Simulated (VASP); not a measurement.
# Be (Fm-3m) in VASP: notebook, part 2 of 2

VASP 6.6.1.

## (4) Single point, PBEsol

This run uses another cell than the first one, of 7.80 Å³/atom.

File INCAR:

```
  ALGO = Normal
  EDIFF = 1E-6
  ENCUT = 600
  GGA = PS
  GGA_COMPAT = F
  ISIF = 2
  ISMEAR = -1
  LASPH = T
  LCHARG = F
  LREAL = F
  LWAVE = F
  NBANDS = 7
  NELM = 120
  PREC = Accurate
  SIGMA = 0.05
```

File KPOINTS:

```
k-points
0
Gamma
  25 25 25
```

File POSCAR:

```
Be
1.0
    0.0000000000      1.5739797167      1.5739797167
    1.5739797167      0.0000000000      1.5739797167
    1.5739797167      1.5739797167      0.0000000000
Be
1
Direct
    0.0000000000      0.0000000000      0.0000000000
```

Potentials or basis: VASP PAW PBE potentials, release 64 (Be).

Launch:

```sh
cat potpaw_PBE.64/Be/POTCAR > POTCAR
mpirun -np 1 vasp_std > vasp.out
```

OUTCAR:

```text
EDIFF = 1E-6
   ENCUT = 600
   GGA = PS
   ISIF = 2
   ISMEAR = -1
   LASPH = T
   LREAL = F
   NELM = 120
   PREC = Accurate

 ion  position               nearest neighbor table
   1  0.000  0.000  0.000-

  LATTYP: Found a face centered cubic cell.
 ALAT       =     3.1479594334

  Lattice vectors:

 A1 = (   0.0000000000,   1.5739797167,   1.5739797167)
 A2 = (   1.5739797167,   0.0000000000,   1.5739797167)
 A3 = (   1.5739797167,   1.5739797167,   0.0000000000)

Analysis of symmetry for initial positions (statically):
=====================================================================
 Subroutine PRICEL returns:
 Original cell was already a primitive cell.

 Routine SETGRP: Setting up the symmetry group for a
 face centered cubic supercell.

 Subroutine GETGRP returns: Found 48 space group operations
 (whereof 48 operations were pure point group operations)
 out of a pool of 48 trial point group operations.

The static configuration has the point symmetry O_h .

Analysis of symmetry for dynamics (positions and initial velocities):
=====================================================================
 Subroutine PRICEL returns:
 Original cell was already a primitive cell.

 Routine SETGRP: Setting up the symmetry group for a
 face centered cubic supercell.

 Subroutine GETGRP returns: Found 48 space group operations
 (whereof 48 operations were pure point group operations)
 out of a pool of 48 trial point group operations.

The dynamic configuration has the point symmetry O_h .

 Subroutine INISYM returns: Found 48 space group operations
 (whereof 48 operations are pure point group operations),
 and found     1 'primitive' translations

----------------------------------------------------------------------------------------

                                     Primitive cell

  volume of cell :       7.7988

  direct lattice vectors                    reciprocal lattice vectors
[... 105 lines left out ...]
     AMIX_MAG =   1.60;   BMIX_MAG =  1.00
  volume/ion in A,a.u.               =       7.80        52.63
  Fermi-wavevector in a.u.,A,eV,Ry     =   1.040101  1.965507 14.718932  1.081811
  Thomas-Fermi vector in A             =   2.174662
   LORBIT       =      0    0 simple, 1 ext, 2 COOP (PROOUT), +10 PAW based schemes
   GGA     = PS    functional components
   LHFCALC =     F    Hartree Fock is set to
   AEXX    =    0.0000 exact exchange contribution
   IVDW    =     0    specifies the selected vdW correction
   LEPSILON=     F    determine dielectric tensor
   LRPA    =     F    only Hartree local field effects (RPA)
 non-spin polarized calculation
  energy-cutoff  :      600.00
  volume of cell :        7.80
 maximum number of plane-waves:       274
 NGX is ok and might be reduce to    18

 number of electron       2.0000000 magnetization

 Free energy of the ion-electron system (eV)
  ---------------------------------------------------
  ext. energy  EPLUGINS =         0.00000000
  ---------------------------------------------------
  free energy    TOTEN  =        -3.91938600 eV

  energy without entropy =       -3.91833462  energy(sigma->0) =       -3.91886031

 E-fermi :   7.6966     XC(G=0): -10.6568

 val. band max:        7.6873340336   @ k =  -0.3600   0.3600   0.0400
 cond. band min:       7.7086616990   @ k =  -0.2800   0.4400   0.1600
 fundamental gap:      0.0213276654
 Fermi energy:         7.6966458557

 k-point     1 :       0.0000    0.0000    0.0000
  band No.  band energies     occupation
      1      -4.2943      2.00000
      2      27.2215      0.00000
      3      27.2215      0.00000
      4      27.2215      0.00000
      5      36.9272      0.00000
      6      36.9272      0.00000
      7      36.9272      0.00000
[... 221 lines left out ...]
 k-point    24 :       0.4400    0.0400    0.0000
  band No.  band energies     occupation
      1       1.4218      2.00000
      2       9.0341      0.00000
      3      23.8504      0.00000
      4      24.4097      0.00000
      5      32.7876      0.00000
      6      35.0022      0.00000
      7      37.5969      0.00000

 [... further k-points ...]

------------------------ aborting loop because EDIFF is reached ----------------------------------------

  FORCE on cell =-STRESS in cart. coord.  units (eV):
  Direction    XX          YY          ZZ          XY          YZ          ZX
  --------------------------------------------------------------------------------------
  -------------------------------------------------------------------------------------
  Total        0.0174341      0.0174341      0.0174341      0.0000000      0.0000000      0.0000000
  in kB        3.5816397      3.5816397      3.5816397      0.0000000      0.0000000      0.0000000
  external PRESSURE =       3.5816397 kB  Pullay stress =       0.0000000 kB

 VOLUME and BASIS-vectors are now :
 -----------------------------------------------------------------------------
  energy-cutoff  :      600.00
  volume of cell :        7.80
      direct lattice vectors                 reciprocal lattice vectors
     0.000000000  1.573979717  1.573979717    -0.317666101  0.317666101  0.317666101
     1.573979717  0.000000000  1.573979717     0.317666101 -0.317666101  0.317666101
     1.573979717  1.573979717  0.000000000     0.317666101  0.317666101 -0.317666101

 POSITION                                       TOTAL-FORCE (eV/Angst)
 -----------------------------------------------------------------------------------
      0.00000      0.00000      0.00000         0.000000      0.000000      0.000000
 -----------------------------------------------------------------------------------
    total drift:                                0.000000     -0.000000     -0.000000

  FREE ENERGIE OF THE ION-ELECTRON SYSTEM (eV)
  ---------------------------------------------------
  free  energy   TOTEN  =        -3.9193859951 eV

  energy  without entropy=       -3.9183346248  energy(sigma->0) =       -3.91886031
```

OSZICAR:

```text
N       E                     dE             d eps       ncg     rms          rms(c)
DAV:   1    -0.226009719293E+01   -0.22601E+01   -0.12352E+03  6776   0.261E+02
DAV:   2    -0.393040953155E+01   -0.16703E+01   -0.15758E+01  8764   0.295E+01
DAV:   3    -0.393328421222E+01   -0.28747E-02   -0.28744E-02  7546   0.111E+00
DAV:   4    -0.393328463035E+01   -0.41813E-06   -0.41825E-06  9800   0.140E-02
DAV:   5    -0.393328462992E+01    0.43351E-09   -0.69928E-10  7546   0.574E-05    0.820E-01
DAV:   6    -0.392328299077E+01    0.10002E-01   -0.82445E-04  7259   0.320E-01    0.500E-01
DAV:   7    -0.391938955710E+01    0.38934E-02   -0.85928E-04  6916   0.324E-01    0.948E-03
DAV:   8    -0.391938535340E+01    0.42037E-05   -0.10938E-06  8743   0.923E-03    0.334E-03
DAV:   9    -0.391938599506E+01   -0.64166E-06   -0.21846E-07  7000   0.298E-03
   1 F= -.39193860E+01 E0= -.39188603E+01  d E =-.105137E-02
```

Wall time 13 s (1 thread of Intel Xeon 8481C, shared host); peak memory 0.13 GiB.

What came out:

* Free energy: -3.9194 eV
* Pressure: 0.4 GPa
* Band gap on the k mesh: zero (bands 1 and 2 overlap by 0.81 eV)

Caveat: the PAW data sets were made with another functional, which shifts forces and pressure a little.

## (5) Overview

```csv
cell,gap on the mesh (eV),pressure (GPa)
"a = 2.237 Å, angles 60.0°, 1 atom",none,-1.4
"a = 2.215 Å, angles 60.0°, 1 atom",none,2.2
"a = 2.226 Å, angles 60.0°, 1 atom",none,0.4
```

Alike in all rows: task single point; level PBEsol; potentials or basis VASP PAW PBE potentials, release 64 (Be); no spin polarisation; k mesh 25 × 25 × 25; cutoff (eV) 600; smearing fermi-dirac 0.05 eV.

Caveats: the PAW data sets were made with another functional, which shifts forces and pressure a little.

Total energies depend on the potentials used, so only differences within one code and one set of settings carry meaning.

The gap in the log of VASP goes by the Fermi energy; the results here count the filled bands.